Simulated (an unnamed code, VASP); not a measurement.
# TePb: VASP beside the unnamed code

The input INCAR:

```
PREC = Accurate
ENCUT = 520
EDIFF = 1E-7
ISMEAR = 0
SIGMA = 0.1
LREAL = False
LASPH = True
NELM = 100
ALGO = Normal
ISIF = 2
LWAVE = False
LCHARG = False
GGA = PS
NBANDS = 17
```

The input KPOINTS:

```
regular mesh
0
Gamma
  6 6 6
```

Contents of POSCAR:

```
TePb
1.0
    2.3976828661      1.3843028481      3.5824377987
   -2.3976828661      1.3843028481      3.5824377987
    0.0000000000     -2.7686056964      3.5824377987
Pb Te
1 1
Direct
    0.9834627217      0.9834627217      0.9834627217
    0.4721386083      0.4721386083      0.4721386083
```

Input for the unnamed code:

```yaml
crystal:
  lattice:
    - [2.3976828661, 1.3843028481, 3.5824377987]
    - [-2.3976828661, 1.3843028481, 3.5824377987]
    - [0.0, -2.7686056964, 3.5824377987]
  atoms:
    - { symbol: Pb, position: [0.9834627217, 0.9834627217, 0.9834627217] }
    - { symbol: Te, position: [0.4721386083, 0.4721386083, 0.4721386083] }
basis:
  ecutwfc: 420
kpoints:
  mp_grid: { grid: [6, 6, 6] }
hamiltonian:
  xc: pbesol
scf:
  occupations: { method: gaussian, width: 0.1 }
output:
  forces: true
  stress: true
  eigenvalues: true
```

Alike in both runs: task single point; functional PBEsol; k mesh 6 × 6 × 6; occupations gaussian, width 0.1 eV; no spin polarisation.

```csv
,VASP,unnamed code
version,VASP 6.6.1,unnamed code
potentials or method,"VASP PAW PBE potentials, release 64 (Pb_d, Te)","scalar-relativistic, plane waves, PAW"
plane-wave cutoff (eV),520,420
valence electrons in the cell,20,30
```

```csv
,VASP,unnamed code,unnamed code less VASP
gap on the k mesh at the Fermi level (eV),0.36,0.36,-0.002
least direct gap on the mesh (eV),0.67,0.67,-0.002
pressure (GPa),-2.5,-2.5,+0.02
"traceless stress, the component that is largest in VASP (GPa)",1.60,1.60,0.000
rms of the force components (eV/Å),0.021,0.021,-0.0006
```

VASP's potentials were made for PBE, not for PBEsol. Atom by atom the forces differ by 0.001 eV/Å (rms over components). VASP's potentials hold 20 valence electrons a cell and the unnamed code's 30, so a difference there can come from the potentials and not from the codes.

Neither program's run includes spin-orbit coupling.

Cost of the runs:

- unnamed code: 7.3 s of wall time on 1 thread (processor not recorded), started by `dft run input.yaml --threads 1 --pin off --max-ram 1331MiB --backend cpu --events-out ev --progress --plain --runs-dir out`.

Each run was timed once on a shared host, so it is rough. A time includes anything else that the run computed. The unnamed code was a development build.
